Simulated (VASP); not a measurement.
ZnF2:

```xyz
3
Lattice="0.0000 2.4927 2.4927 2.4927 0.0000 2.4927 2.4927 2.4927 0.0000" Properties=species:S:1:pos:R:3 pbc="T T T"
Zn    0.0000    0.0000    0.0000
F     1.2463    1.2463    1.2463
F     3.7390    3.7390    3.7390
```

Base run:

* Program: VASP 6.6.1
* Functional: PBE
* Potentials or basis: VASP PAW PBE potentials, release 64 (Zn, F)
* Cutoff: 600 eV
* k mesh: 8 × 8 × 8
* Occupations: gaussian, width 0.01 eV
* Spin: no spin polarisation

Its results: band gap on the k mesh 3.51 eV (least direct gap 4.19 eV); pressure 7.5 GPa.

Question: The run is repeated on the same cell with these changes: functional from PBE to r2SCAN; cutoff from 600 eV to 660 eV. What comes out?

Answer: Band gap on the k mesh 4.26 eV (least direct gap 4.94 eV); pressure 0.3 GPa.

Caveats: the structure was generated, so it needn't be the stable form of ZnF2; the cell stands under pressure (at least some runs); the PAW data sets were made with another functional, which shifts forces and pressure a little (at least some runs).

A k mesh can miss the band edges.

Wall-clock times with 3 atoms in the input: PBE single point, 29 s; r2SCAN single point, 2.4 min. They ran on one MPI rank of Intel Xeon Platinum 8259CL (Skylake/Cascade Lake). Launch command: `mpirun -np 1 vasp_std > vasp.out`. This isn't a like-for-like benchmark. The hosts were shared, so the times are rough.
